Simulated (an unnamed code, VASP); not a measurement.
# One calculation of CaPd3O4, two programs

The input INCAR:

```
PREC = Accurate
ENCUT = 600
EDIFF = 1E-7
ISMEAR = 0
SIGMA = 0.1
LREAL = Auto
LASPH = T
NELM = 100
ALGO = Normal
ISIF = 3
LWAVE = F
LCHARG = F
IBRION = 2
NSW = 100
EDIFFG = -0.05
```

Contents of KPOINTS:

```
regular mesh
0
Gamma
  4 4 4
```

POSCAR

```
CaPd3O4
1.0
    5.7470000000      0.0000000000      0.0000000000
    0.0000000000      5.7470000000      0.0000000000
    0.0000000000      0.0000000000      5.7470000000
Ca Pd O
2 6 8
Direct
    0.0000000000      0.0000000000      0.0000000000
    0.5000000000      0.5000000000      0.5000000000
    0.2500000000      0.0000000000      0.5000000000
    0.5000000000      0.7500000000      0.0000000000
    0.7500000000      0.0000000000      0.5000000000
    0.5000000000      0.2500000000      0.0000000000
    0.0000000000      0.5000000000      0.7500000000
    0.0000000000      0.5000000000      0.2500000000
    0.2500000000      0.2500000000      0.2500000000
    0.2500000000      0.7500000000      0.7500000000
    0.7500000000      0.7500000000      0.2500000000
    0.7500000000      0.2500000000      0.7500000000
    0.7500000000      0.7500000000      0.7500000000
    0.7500000000      0.2500000000      0.2500000000
    0.2500000000      0.2500000000      0.7500000000
    0.2500000000      0.7500000000      0.2500000000
```

Input for the unnamed code:

```yaml
crystal:
  lattice:
    - [5.747, 0.0, 0.0]
    - [0.0, 5.747, 0.0]
    - [0.0, 0.0, 5.747]
  atoms:
    - { symbol: Ca, position: [0.0, 0.0, 0.0] }
    - { symbol: Ca, position: [0.5, 0.5, 0.5] }
    - { symbol: Pd, position: [0.25, 0.0, 0.5] }
    - { symbol: Pd, position: [0.5, 0.75, 0.0] }
    - { symbol: Pd, position: [0.75, 0.0, 0.5] }
    - { symbol: Pd, position: [0.5, 0.25, 0.0] }
    - { symbol: Pd, position: [0.0, 0.5, 0.75] }
    - { symbol: Pd, position: [0.0, 0.5, 0.25] }
    - { symbol: O, position: [0.25, 0.25, 0.25] }
    - { symbol: O, position: [0.25, 0.75, 0.75] }
    - { symbol: O, position: [0.75, 0.75, 0.25] }
    - { symbol: O, position: [0.75, 0.25, 0.75] }
    - { symbol: O, position: [0.75, 0.75, 0.75] }
    - { symbol: O, position: [0.75, 0.25, 0.25] }
    - { symbol: O, position: [0.25, 0.25, 0.75] }
    - { symbol: O, position: [0.25, 0.75, 0.25] }
basis:
  ecutwfc: 420
kpoints:
  mp_grid: { grid: [4, 4, 4] }
hamiltonian:
  xc: lda
scf:
  occupations: { method: gaussian, width: 0.1 }
output:
  forces: true
  stress: true
  eigenvalues: true
relax:
  adjacent_minimum: "off"
  f_tol: 0.05
  max_steps: 80
  cell: { stress_tol: 0.5 }
```

Alike in both runs: task relaxation of cell and atoms; functional LDA; k mesh 4 × 4 × 4; occupations gaussian, width 0.1 eV; no spin polarisation.

|  | VASP | unnamed code |
| --- | --- | --- |
| version | VASP 6.6.1 | unnamed code |
| potentials or method | VASP PAW LDA potentials, release 64 (Ca_sv, Pd, O) | scalar-relativistic, plane waves, PAW |
| plane-wave cutoff (eV) | 600 | 420 |
| valence electrons in the cell | 128 | 176 |

```tsv
	VASP	unnamed code	unnamed code less VASP
gap on the k mesh at the Fermi level, each at its own relaxed structure (eV)	none	none	-
relaxed volume (Å³/atom)	11.39	11.36	-0.035
relaxed length of the cell vector where the two differ most in proportion (Å)	5.670	5.664	-0.0058
```

LDA's correlation is that of Perdew and Zunger in VASP and of Perdew and Wang (1992) in the unnamed code. A gap of «none» marks a metal or a gap that the smearing closes. VASP's potentials hold 128 valence electrons a cell and the unnamed code's 176, so a difference there can come from the potentials and not from the codes.

How long it took:

|  | unnamed code | VASP |
| --- | --- | --- |
| wall time | 36 s | not given |
| run on | 4 threads | 1 core |
| processor | Arm Neoverse N1 | AMD EPYC 7R13 (Zen 3) |
| launch command | `dft run input.yaml --threads 4 --pin off --max-ram 10240MiB --backend cpu --events-out ev --progress --plain --runs-dir out` | `mpirun -np 1 vasp_std > vasp.out` |

Each run was timed once on a shared host, so it is rough. The unnamed code's time covers its whole relaxation, of 5 steps. The unnamed code was a development build.
